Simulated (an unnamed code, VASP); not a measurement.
## RbCl in VASP and in the unnamed code

```xyz
2
Lattice="0.0000 3.2520 3.2520 3.2520 0.0000 3.2520 3.2520 3.2520 0.0000" Properties=species:S:1:pos:R:3 pbc="T T T"
Rb    0.0000    0.0000    0.0000
Cl    3.2520    3.2520    3.2520
```

Change from the starting cell: volume scaled by 0.98.

Alike in both runs: task single point; functional PBEsol; k mesh 7 × 7 × 7; occupations fermi-dirac, width 0.02 eV; no spin polarisation.

|  | VASP | unnamed code |
| --- | --- | --- |
| version | VASP 6.6.1 | unnamed code |
| potentials or method | VASP PAW PBE potentials, release 64 (Rb_sv, Cl), cutoff 500 eV | all-electron LAPW, scalar-relativistic |

|  | VASP | unnamed code | unnamed code less VASP |
| --- | --- | --- | --- |
| gap on the k mesh at the Fermi level (eV) | 4.95 | 4.95 | +0.005 |
| pressure (GPa) | 0.3 | 0.3 | -0.02 |

VASP's potentials were made for PBE, not for PBEsol. The unnamed code ran all-electron here, and VASP with PAW potentials.

Time and hardware:

- unnamed code: 5.8 s of wall time on 1 thread of an Arm Neoverse V2, started by `dft run input.yaml --threads 1 --pin off --max-ram 3072MiB --backend cpu --events-out ev --progress --plain --runs-dir out`.

Each run was timed once on a host shared with other jobs, which can slow it. A run may also have computed things that aren't shown. The unnamed code was a development build.
